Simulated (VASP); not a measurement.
Co:

```
CELL_PARAMETERS angstrom
-2.16874 2.16874 1.18309
2.16874 -2.16874 1.18309
2.16874 2.16874 -1.18309
ATOMIC_POSITIONS crystal
Co 0.00000 0.00000 0.00000
Co 0.75000 0.25000 0.50000
```

- Program: VASP 6.6.1
- Task: relaxation of cell and atoms
- Functional: PBE
- Potentials or basis: VASP PAW PBE potentials, release 64 (Co_sv)
- Cutoff: 690 eV
- k mesh: 8 × 8 × 8
- Occupations: gaussian, width 0.1 eV
- Spin: collinear spin, ferromagnetic start
- Starting moments: [1.93, 1.93] μB

At the start: pressure 15.9 GPa; volume 11.13 Å³/atom.

Question: Where does the relaxation end?

Answer: Over 5 steps the energy falls by 43.7 meV/atom and the volume is 11.97 Å³/atom (+7.6 %); space group I4_1/amd (No. 141, to 0.1 Å) before and after; moment 3.59 μB per cell.

Step by step:
| step | energy change (eV) | largest force (eV/Å) | pressure (GPa) | volume (Å³) |
| --- | --- | --- | --- | --- |
| 1 | 0.0000 | 0.0000 | 15.91 | 22.26 |
| 2 | 0.0014 | 0.0000 | -12.88 | 26.01 |
| 3 | -0.0848 | 0.0000 | -0.59 | 24.02 |
| 4 | -0.0848 | 0.0000 | -0.36 | 23.99 |
| 5 | -0.0874 | 0.0000 | 0.08 | 23.94 |

Final structure:
```xyz
2
Lattice="-2.2395 2.2395 1.1935 2.2395 -2.2395 1.1935 2.2395 2.2395 -1.1935" Properties=species:S:1:pos:R:3 pbc="T T T"
Co    4.4791    0.0000    0.0000
Co    0.0000    2.2395    0.5968
```

Caveat: the k points lie up to 0.37 Å⁻¹ apart in the final cell.

Timing: the PBE cell relaxation behind this (2 atoms in its input) took 3.5 min on one MPI rank of Intel Xeon 6975P-C (Granite Rapids). The command was `mpirun -np 1 vasp_std > vasp.out`. The host was shared with other jobs.
